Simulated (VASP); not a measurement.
# BeCd3S4 in VASP: a series of runs

BeCd3S4 is run at these levels: PBE; tasks: single point.

Everything below comes from runs of VASP 6.6.1. Logs are shortened: lines on timing, memory, paths and dates and some standing lists are left out, and cuts for length are marked.

## Step 1: The cell of the first run

The typed cell holds 8 atoms: a = 5.377 Å, b = 5.377 Å, c = 5.381 Å, α = 90.00°, β = 90.00°, γ = 90.00°.

The cell was generated, and may not be a known phase.

## Step 2: Single point, PBE

The input, INCAR:

```
ALGO = Normal
EDIFF = 1E-6
ENCUT = 600
GGA = PE
GGA_COMPAT = False
ISIF = 2
ISMEAR = 0
LASPH = True
LCHARG = False
LREAL = False
LWAVE = False
NBANDS = 41
NELM = 120
PREC = Accurate
SIGMA = 0.15
```

The input, KPOINTS:

```
k-points
0
Gamma
  2 2 2
```

The input, POSCAR:

```
BeCd3S4
1.0
    5.3766869371      0.0000000000      0.0000000000
    0.0000000000      5.3766869371      0.0000000000
    0.0000000000      0.0000000000      5.3809228568
Be Cd S
1 3 4
Direct
    0.5000000000      0.5000000000      0.5000000000
    0.0000000000      0.5000000000      0.5000000000
    0.5000000000      0.0000000000      0.5000000000
    0.5000000000      0.5000000000      0.0000000000
    0.0000000000      0.5000000000      0.0000000000
    0.5000000000      0.0000000000      0.0000000000
    0.0000000000      0.0000000000      0.0000000000
    0.0000000000      0.0000000000      0.5000000000
```

Potentials or basis: VASP PAW PBE potentials, release 64 (Be, Cd, S).

On the command line:

```bash
> cat potpaw_PBE.64/Be/POTCAR potpaw_PBE.64/Cd/POTCAR potpaw_PBE.64/S/POTCAR > POTCAR
> mpirun -np 1 vasp_std > vasp.out
```

OUTCAR:

```text
EDIFF = 1E-6
   ENCUT = 600
   GGA = PE
   ISIF = 2
   ISMEAR = 0
   LASPH = True
   LREAL = False
   NELM = 120
   PREC = Accurate

 ion  position               nearest neighbor table
   1  0.500  0.500  0.500-   2 2.69   3 2.69   3 2.69   2 2.69   4 2.69   4 2.69
   2  0.000  0.500  0.500-   1 2.69   8 2.69   8 2.69   1 2.69   5 2.69   5 2.69
   3  0.500  0.000  0.500-   1 2.69   8 2.69   1 2.69   8 2.69   6 2.69   6 2.69
   4  0.500  0.500  0.000-   5 2.69   6 2.69   6 2.69   5 2.69   1 2.69   1 2.69
   5  0.000  0.500  0.000-   4 2.69   7 2.69   7 2.69   4 2.69   2 2.69   2 2.69
   6  0.500  0.000  0.000-   4 2.69   7 2.69   4 2.69   7 2.69   3 2.69   3 2.69
   7  0.000  0.000  0.000-   5 2.69   6 2.69   5 2.69   6 2.69   8 2.69   8 2.69
   8  0.000  0.000  0.500-   2 2.69   3 2.69   2 2.69   3 2.69   7 2.69   7 2.69

  LATTYP: Found a simple tetragonal cell.
 ALAT       =     5.3766869371
 C/A-ratio  =     1.0007878308

  Lattice vectors:

 A1 = (   5.3766869371,   0.0000000000,   0.0000000000)
 A2 = (   0.0000000000,   5.3766869371,   0.0000000000)
 A3 = (   0.0000000000,   0.0000000000,   5.3809228568)

Analysis of symmetry for initial positions (statically):
=====================================================================
 Subroutine PRICEL returns:
 Original cell was already a primitive cell.

 Routine SETGRP: Setting up the symmetry group for a
 simple tetragonal supercell.

 Subroutine GETGRP returns: Found 16 space group operations
 (whereof 16 operations were pure point group operations)
 out of a pool of 16 trial point group operations.

The static configuration has the point symmetry D_4h.

Analysis of symmetry for dynamics (positions and initial velocities):
=====================================================================
 Subroutine PRICEL returns:
 Original cell was already a primitive cell.

 Routine SETGRP: Setting up the symmetry group for a
 simple tetragonal supercell.

 Subroutine GETGRP returns: Found 16 space group operations
 (whereof 16 operations were pure point group operations)
 out of a pool of 16 trial point group operations.

The dynamic configuration has the point symmetry D_4h.

 Subroutine INISYM returns: Found 16 space group operations
 (whereof 16 operations are pure point group operations),
 and found     1 'primitive' translations

----------------------------------------------------------------------------------------
[... 91 lines left out ...]
   NFREE  =      0    steps in history (QN), initial steepest desc. (CG)
   ISIF   =      2    stress and relaxation
   ISYM   =      2    0-nonsym 1-usesym 2-fastsym
   POTIM  = 0.5000    time-step for ionic-motion
   TEBEG  =    0.0;   TEEND  =   0.0 temperature during run
   PSTRESS=    0.0 pullay stress
   NELECT =      62.0000    total number of electrons
   NUPDOWN=      -1.0000    fix difference up-down
   EMIN   =  10.00;   EMAX   =-10.00  energy-range for DOS
   EFERMI =   0.00;   METHOD = LEGACY
   ISMEAR =     0;   SIGMA  =   0.15  broadening in eV -4-tet -1-fermi 0-gaus
   EFERMI_NEDOS =   21; number of points for ismear=-14 and -15
   IALGO  =     38    algorithm
   IMIX   =      4    mixing-type and parameters
     AMIX     =   0.40;   BMIX     =  1.00
     AMIX_MAG =   1.60;   BMIX_MAG =  1.00
  volume/ion in A,a.u.               =      19.44       131.22
  Fermi-wavevector in a.u.,A,eV,Ry     =   1.204786  2.276716 19.748989  1.451510
  Thomas-Fermi vector in A             =   2.340501
   LORBIT       =      0    0 simple, 1 ext, 2 COOP (PROOUT), +10 PAW based schemes
   GGA     = PE    functional components
   LHFCALC =     F    Hartree Fock is set to
   AEXX    =    0.0000 exact exchange contribution
   IVDW    =     0    specifies the selected vdW correction
   LEPSILON=     F    determine dielectric tensor
   LRPA    =     F    only Hartree local field effects (RPA)
 non-spin polarized calculation
 Gauss-broadening in eV      SIGMA  =   0.15
  energy-cutoff  :      600.00
  volume of cell :      155.56
 maximum number of plane-waves:      5232
 NGX is ok and might be reduce to    48

 number of electron      62.0000005 magnetization

 Free energy of the ion-electron system (eV)
  ---------------------------------------------------
  ext. energy  EPLUGINS =         0.00000000
  ---------------------------------------------------
  free energy    TOTEN  =       -21.31701927 eV

  energy without entropy =      -21.26853224  energy(sigma->0) =      -21.29277576

 E-fermi :   3.6480     XC(G=0): -10.2824

 val. band max:        3.5810865328   @ k =   0.5000   0.5000   0.0000
 cond. band min:       3.8196111651   @ k =   0.5000   0.0000   0.0000
 fundamental gap:      0.2385246324
 Fermi energy:         3.6480104012

 k-point     1 :       0.0000    0.0000    0.0000
  band No.  band energies     occupation
      1     -10.5700      2.00000
      2      -8.9018      2.00000
      3      -8.8965      2.00000
      4      -6.6236      2.00000
      5      -5.1421      2.00000
      6      -4.7907      2.00000
[... 253 lines left out ...]
     40       9.2181      0.00000
     41       9.2220      0.00000

------------------------ aborting loop because EDIFF is reached ----------------------------------------

  FORCE on cell =-STRESS in cart. coord.  units (eV):
  Direction    XX          YY          ZZ          XY          YZ          ZX
  --------------------------------------------------------------------------------------
  -------------------------------------------------------------------------------------
  Total        0.1095776      0.1095776     -0.0082845      0.0000000      0.0000000     -0.0000000
  in kB        1.1286161      1.1286161     -0.0853278      0.0000000      0.0000000     -0.0000000
  external PRESSURE =       0.7239681 kB  Pullay stress =       0.0000000 kB

 VOLUME and BASIS-vectors are now :
 -----------------------------------------------------------------------------
  energy-cutoff  :      600.00
  volume of cell :      155.56
      direct lattice vectors                 reciprocal lattice vectors
     5.376686937  0.000000000  0.000000000     0.185988139  0.000000000  0.000000000
     0.000000000  5.376686937  0.000000000     0.000000000  0.185988139  0.000000000
     0.000000000  0.000000000  5.380922857     0.000000000  0.000000000  0.185841728

 POSITION                                       TOTAL-FORCE (eV/Angst)
 -----------------------------------------------------------------------------------
      2.68834      2.68834      2.69046         0.000000      0.000000      0.000000
      0.00000      2.68834      2.69046         0.000000      0.000000      0.000000
      2.68834      0.00000      2.69046         0.000000      0.000000      0.000000
      2.68834      2.68834      0.00000         0.000000      0.000000      0.000000
      0.00000      2.68834      0.00000         0.000000      0.000000      0.000000
      2.68834      0.00000      0.00000         0.000000      0.000000      0.000000
      0.00000      0.00000      0.00000         0.000000      0.000000      0.000000
      0.00000      0.00000      2.69046         0.000000      0.000000      0.000000
 -----------------------------------------------------------------------------------
    total drift:                                0.000000      0.000000     -0.000000

  FREE ENERGIE OF THE ION-ELECTRON SYSTEM (eV)
  ---------------------------------------------------
  free  energy   TOTEN  =       -21.3170192727 eV

  energy  without entropy=      -21.2685322391  energy(sigma->0) =      -21.29277576
```

OSZICAR:

```text
N       E                     dE             d eps       ncg     rms          rms(c)
DAV:   1     0.464163154679E+03    0.46416E+03   -0.32300E+04   492   0.158E+03
DAV:   2     0.910670138181E+01   -0.45506E+03   -0.43539E+03   539   0.365E+02
DAV:   3    -0.223294773282E+02   -0.31436E+02   -0.30383E+02   600   0.920E+01
DAV:   4    -0.228819976992E+02   -0.55252E+00   -0.55042E+00   535   0.119E+01
DAV:   5    -0.228909504552E+02   -0.89528E-02   -0.89501E-02   589   0.153E+00    0.179E+01
DAV:   6    -0.213295190620E+02    0.15614E+01   -0.29306E+00   603   0.140E+01    0.127E+01
DAV:   7    -0.213273889813E+02    0.21301E-02   -0.61993E-01   562   0.326E+00    0.512E+00
DAV:   8    -0.213171987383E+02    0.10190E-01   -0.49825E-02   579   0.165E+00    0.635E-01
DAV:   9    -0.213168161405E+02    0.38260E-03   -0.33693E-03   575   0.451E-01    0.219E-01
DAV:  10    -0.213169827057E+02   -0.16657E-03   -0.53609E-04   579   0.123E-01    0.116E-01
DAV:  11    -0.213170193072E+02   -0.36602E-04   -0.76002E-05   566   0.572E-02    0.154E-02
DAV:  12    -0.213170192727E+02    0.34572E-07   -0.86099E-06   532   0.128E-02
   1 F= -.21317019E+02 E0= -.21292776E+02  d E =-.484870E-01
```

stdout:

```text
POSCAR found type information on POSCAR BeCdS
 POSCAR found :  3 types and       8 ions
 scaLAPACK will be used
 LDA part: xc-table for (Slater+PW92), standard interpolation
 POSCAR, INCAR and KPOINTS ok, starting setup
 FFT: planning ... GRIDC
 FFT: planning ... GRID_SOFT
 FFT: planning ... GRID
 WAVECAR not read
 entering main loop
```

Run time: 42 s. Hardware: 1 thread of Intel Xeon 8481C, shared host; peak memory 0.33 GiB.

What came out:

```
Free energy            : -21.3170 eV
Pressure               : 0.1 GPa
Band gap on the k mesh : zero (bands 31 and 32 overlap by 0.78 eV)
```

Stress tensor (GPa, compression positive):
```
 0.11  0.00  0.00
 0.00  0.11  0.00
 0.00  0.00 -0.01
```

Levels at points of the mesh, in eV from the Fermi level:
```
           k point  band 27  band 28  band 29  band 30  band 31  band 32  band 33  band 34  band 35  band 36
(0.00, 0.00, 0.00)    -2.76    -2.76    -2.76    -0.10    -0.09     0.99     0.99     1.00     3.15     3.17
(0.50, 0.00, 0.00)    -2.51    -1.99    -1.46    -1.33     0.17     0.55     0.55     3.13     3.15     3.17
(0.50, 0.50, 0.00)    -1.59    -1.16    -1.14    -1.14    -0.75    -0.07     1.39     1.39     3.15     4.48
(0.00, 0.00, 0.50)    -2.51    -1.99    -1.47    -1.33     0.17     0.55     0.55     3.15     3.15     3.16
(0.50, 0.00, 0.50)    -1.59    -1.16    -1.15    -1.14    -0.76    -0.07     1.38     1.39     3.17     4.47
(0.50, 0.50, 0.50)    -1.20    -1.20    -0.72    -0.61    -0.61    -0.60     2.17     2.17     2.18     3.90
```

Caveat: the k points lie up to 0.58 Å⁻¹ apart, too coarse for converged energies and pressures of a metal; semilocal functionals underestimate gaps, and a narrow one can read as zero.

## Step 3: Single point, PBE

The input, INCAR:

```
SYSTEM = BeCd3S4
ALGO = Normal
EDIFF = 1E-6
ENCUT = 600
GGA = PE
GGA_COMPAT = .False.
ISIF = 2
ISMEAR = 0
LASPH = .True.
LCHARG = .True.
LELF = .True.
LREAL = .False.
LVHAR = .True.
LWAVE = .False.
NBANDS = 41
NELM = 120
PREC = Accurate
SIGMA = 0.15
```

The input, KPOINTS:

```
k-points
0
Gamma
  2 2 2
  0 0 0
```

The input, POSCAR:

```
BeCd3S4
1.0
    5.3765424269      0.0000000000      0.0000000000
    0.0000000000      5.3765424269      0.0000000000
    0.0000000000      0.0000000000      5.3765424269
Be Cd S
1 3 4
Direct
    0.5000000000      0.5000000000      0.5000000000
    0.0000000000      0.5000000000      0.5000000000
    0.5000000000      0.0000000000      0.5000000000
    0.5000000000      0.5000000000      0.0000000000
    0.5000000000      0.0000000000      0.0000000000
    0.0000000000      0.5000000000      0.0000000000
    0.0000000000      0.0000000000      0.5000000000
    0.0000000000      0.0000000000      0.0000000000
```

Potentials or basis: VASP PAW PBE potentials, release 64 (Be, Cd, S).

On the command line:

```bash
> cat potpaw_PBE.64/Be/POTCAR potpaw_PBE.64/Cd/POTCAR potpaw_PBE.64/S/POTCAR > POTCAR
> mpirun -np 1 vasp_std > vasp.out
```

Wall time 32 s (1 thread of Intel Xeon 8481C, shared host); peak memory 0.32 GiB.

It converged, with:

```yaml
Free_energy: -21.3170 eV
Pressure: 0.1 GPa
Band_gap_on_the_k_mesh: zero (bands 31 and 32 overlap by 0.78 eV)
```

Levels at points of the mesh, in eV from the Fermi level:
```csv
k point,band 28,band 29,band 30,band 31,band 32,band 33,band 34,band 35
"(0.00, 0.00, 0.00)",-2.76,-2.76,-0.09,-0.09,1.00,1.00,1.00,3.17
"(0.50, 0.00, 0.00)",-1.99,-1.47,-1.33,0.17,0.55,0.55,3.15,3.15
"(0.50, 0.50, 0.00)",-1.16,-1.15,-1.15,-0.76,-0.07,1.39,1.39,3.17
"(0.50, 0.50, 0.50)",-1.20,-0.72,-0.61,-0.61,-0.61,2.18,2.18,2.18
```

Caveat: the k points lie up to 0.58 Å⁻¹ apart, too coarse for converged energies and pressures of a metal; semilocal functionals underestimate gaps, and a narrow one can read as zero.

## Step 4: Single point, PBE

This run uses another cell than the first one, of 19.40 Å³/atom.

The input, INCAR:

```
PREC = Accurate
ENCUT = 600
EDIFF = 1E-6
ISMEAR = 0
SIGMA = 0.15
LREAL = F
LASPH = T
NELM = 120
ALGO = Normal
ISIF = 2
LWAVE = F
LCHARG = F
GGA = PE
NBANDS = 41
GGA_COMPAT = F
```

The input, KPOINTS:

```
regular mesh
0
Gamma
  2 2 2
```

The input, POSCAR:

```
BeCd3S4
1.0
    5.3736899857      0.0000000000      0.0000000000
    0.0000000000      5.3736899857      0.0000000000
    0.0000000000      0.0000000000      5.3736899857
Be Cd S
1 3 4
Direct
    0.0000000000      0.0000000000      0.0000000000
    0.0000000000      0.5000000000      0.5000000000
    0.5000000000      0.0000000000      0.5000000000
    0.5000000000      0.5000000000      0.0000000000
    0.5000000000      0.0000000000      0.0000000000
    0.0000000000      0.5000000000      0.0000000000
    0.0000000000      0.0000000000      0.5000000000
    0.5000000000      0.5000000000      0.5000000000
```

On the command line:

```bash
> cat potpaw_PBE.64/Be/POTCAR potpaw_PBE.64/Cd/POTCAR potpaw_PBE.64/S/POTCAR > POTCAR
> mpirun -np 1 vasp_std > vasp.out
```

It took 49 s on 1 thread of Intel Xeon 8481C, shared host; peak memory 0.32 GiB.

Results (log left out):

```yaml
Free_energy: -24.8025 eV
Pressure: 0.3 GPa
Band_gap_on_the_k_mesh: 0.06 eV (least direct gap 0.90 eV)
```

Levels at points of the mesh, in eV from the valence-band top:
```csv
k point,band 28,band 29,band 30,band 31,band 32,band 33,band 34,band 35
"(0.00, 0.00, 0.00)",-2.33,-0.84,-0.84,-0.84,0.06,0.22,0.22,1.13
"(0.50, 0.00, 0.00)",-1.62,-1.62,-1.55,-1.55,2.53,2.88,3.42,3.57
"(0.50, 0.50, 0.00)",-0.92,-0.18,-0.18,-0.16,3.45,3.45,3.80,4.43
"(0.50, 0.50, 0.50)",-0.07,0.00,0.00,0.00,2.92,2.92,2.92,3.52
```

Caveat: the k points lie up to 0.58 Å⁻¹ apart; semilocal functionals underestimate gaps, and a narrow one can read as zero. A k mesh can miss the band edges.

## Step 5: Overview

```csv
cell,gap on the mesh (eV),pressure (GPa)
"a = 5.377, b = 5.377, c = 5.381 Å, 8 atoms, atomic positions A",none,0.1
"a = 5.377 Å, 8 atoms, atomic positions A",none,0.1
"a = 5.374 Å, 8 atoms, atomic positions B",0.06,0.3
```

Alike in all rows: task single point; level PBE; potentials or basis VASP PAW PBE potentials, release 64 (Be, Cd, S); no spin polarisation; k mesh 2 × 2 × 2; cutoff (eV) 600; smearing gaussian 0.15 eV.

Caveats: all runs use coarse meshes; semilocal functionals underestimate gaps, and a narrow one can read as zero.

Total energies depend on the potentials used, so only differences within one code and one set of settings carry meaning.

The gap in the log of VASP goes by the Fermi energy; the results here count the filled bands.